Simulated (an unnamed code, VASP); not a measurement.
## One calculation of Si2W, two programs

```
W Si
1.0
    -1.60126    1.60126    3.90798
     1.60126   -1.60126    3.90798
     1.60126    1.60126   -3.90798
W Si
1 2
Direct
  0.00000 0.00000 0.00000
  0.33451 0.33451 0.00000
  0.66549 0.66549 0.00000
```

Alike in both runs: task single point; functional PBEsol; k mesh 15 × 15 × 15; occupations fermi-dirac, width 0.05 eV; no spin polarisation.

|  | VASP | unnamed code |
| --- | --- | --- |
| version | VASP 6.6.1 | unnamed code |
| potentials or method | VASP PAW PBE potentials, release 64 (W_sv, Si), cutoff 520 eV | all-electron LAPW, scalar-relativistic |

The unnamed code gave:

| Property | Result |
| --- | --- |
| pressure (GPa) | 0.0 |

What did VASP give for the same quantities?

Pressure (GPa): 0.4.

VASP's potentials were made for PBE, not for PBEsol. The unnamed code ran all-electron here, and VASP with PAW potentials.

Spin-orbit coupling is off throughout.

How long it took:

|  | VASP | unnamed code |
| --- | --- | --- |
| wall time | not given | 235 s |
| run on | 1 core | 1 thread |
| processor | AMD EPYC 9R45 (Zen 5) | Intel Xeon at 2.5 GHz (Skylake/Cascade Lake) |
| launch command | `mpirun -np 1 vasp_std > vasp.out` | `dft run input.yaml --threads 1 --pin off --max-ram 3072MiB --backend cpu --events-out ev --progress --plain --runs-dir out` |

Each time is that of a single run on a host shared with other jobs, which can slow it. A time includes anything else that the run computed. The unnamed code was a development build. These times show the scale of the cost.
